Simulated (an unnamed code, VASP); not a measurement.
HfB2: VASP beside the unnamed code

INCAR

```
ALGO     = Normal         # electronic algorithm
EDIFF    = 1E-6           # SCF threshold, eV
ENCUT    = 500            # plane-wave cutoff, eV
GGA      = CA             # functional
GGA_COMPAT= False        
ISIF     = 2              # what is computed and relaxed
ISMEAR   = 0              # smearing method
LASPH    = True           # aspherical terms in the spheres
LCHARG   = False          # write CHGCAR
LREAL    = False          # projectors in reciprocal space
LWAVE    = False          # write WAVECAR
NBANDS   = 15             # bands
NELM     = 120            # most SCF steps
PREC     = Accurate       # precision mode
SIGMA    = 0.1            # smearing width, eV
```

Contents of KPOINTS:

```
k-points
0
Gamma
  6 6 6
```

File POSCAR:

```
HfB2
1.0
    3.1326790800      0.0000000000      0.0000000000
   -1.5663395400      2.7129796700      0.0000000000
    0.0000000000      0.0000000000      3.4792139900
Hf B
1 2
Direct
    0.0000000000      0.0000000000      0.0000000000
    0.3333333300      0.6666666700      0.5000000000
    0.6666666700      0.3333333300      0.5000000000
```

Input for the unnamed code:

```yaml
crystal:
  lattice:
    - [3.13267908, 0.0, 0.0]
    - [-1.56633954, 2.71297967, 0.0]
    - [0.0, 0.0, 3.47921399]
  atoms:
    - { symbol: Hf, position: [0.0, 0.0, 0.0] }
    - { symbol: B, position: [0.33333333, 0.66666667, 0.5] }
    - { symbol: B, position: [0.66666667, 0.33333333, 0.5] }
basis:
  ecutwfc: 600.0
kpoints:
  mp_grid: { grid: [6, 6, 6] }
hamiltonian:
  xc: lda
  pseudopotentials: { kind: paw, paw: { folder: soft_1 } }
scf:
  occupations: { method: gaussian, width: 0.1 }
output:
  forces: true
  stress: true
  eigenvalues: true
```

Alike in both runs: task single point; functional LDA; k mesh 6 × 6 × 6; occupations gaussian, width 0.1 eV; no spin polarisation.

```csv
,VASP,unnamed code
version,VASP 6.6.1,unnamed code
potentials or method,"VASP PAW LDA potentials, release 64 (Hf_pv, B), cutoff 500 eV","scalar-relativistic, plane waves, PAW"
valence electrons in the cell,16,32
```

The unnamed code gave:

* gap on the k mesh at the Fermi level (eV): none
* pressure (GPa): -8.8
* traceless stress, the component that is largest in VASP (GPa): -2.51

Question: Estimate VASP's values.

Answer: gap on the k mesh at the Fermi level (eV): none; pressure (GPa): -8.3; traceless stress, the component that is largest in VASP (GPa): -2.29.

LDA's correlation is that of Perdew and Zunger in VASP and of Perdew and Wang (1992) in the unnamed code. A gap of «none» marks a metal or a gap that the smearing closes. VASP's potentials hold 16 valence electrons a cell and the unnamed code's 32, so a difference there can come from the potentials and not from the codes.

The k mesh is coarse, so the values compare programs but aren't converged. Spin-orbit coupling is off throughout.

Cost of the runs:

|  | VASP | unnamed code |
| --- | --- | --- |
| wall time | not given | 0.71 s |
| run on | 1 core | 4 threads |
| processor | Intel Xeon 8259CL | Intel Xeon Platinum 8488C (Sapphire Rapids) |
| launch command | `mpirun -np 1 vasp_std > vasp.out` | `dft run input.yaml --threads 4 --pin off --max-ram 10240MiB --backend cpu --events-out ev --progress --plain --runs-dir out` |

Each run was timed once on a host shared with other jobs, which can slow it. A time includes anything else that the run computed. The unnamed code was a development build. These times show the scale of the cost.
